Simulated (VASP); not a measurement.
Here is a VASP 6.6.1 calculation.

The input INCAR:

```
PREC = Accurate ; ENCUT = 400
EDIFF = 1E-6 ; ISMEAR = 0
SIGMA = 0.005 ; LREAL = False
LASPH = True ; NELM = 200
ALGO = Normal ; ISIF = 2
LWAVE = False ; LCHARG = False
ISPIN = 2 ; MAGMOM = 1
LORBIT = 11 ; GGA = RP
ISYM = 0 ; NBANDS = 16
GGA_COMPAT = False ; NELMDL = -8
```

File KPOINTS:

```
regular mesh
0
Gamma
  1 1 1
```

File POSCAR:

```
In
1.0
   15.0000000000      0.0000000000      0.0000000000
    0.0000000000     15.5000000000      0.0000000000
    0.0000000000      0.0000000000     16.0000000000
In
1
Direct
    0.5000000000      0.5000000000      0.5000000000
```

Potentials or basis: VASP PAW PBE potentials, release 64 (In_d).

The run is started by

```sh
$ cat potpaw_PBE.64/In_d/POTCAR > POTCAR
$ mpirun -np 1 vasp_gam > vasp.out
```

Q: Predict the gap between the frontier levels.

A: 0.26 eV.

Q: What does it give for the site moments?

A: In +0.24 μB.

Caveat: spin-orbit coupling is left out, which moves the levels of the heavy elements.

The RPBE single point behind this needed 12 min of wall time on one MPI rank of Intel Xeon (Emerald Rapids). The host was shared with other jobs, which can slow a run.
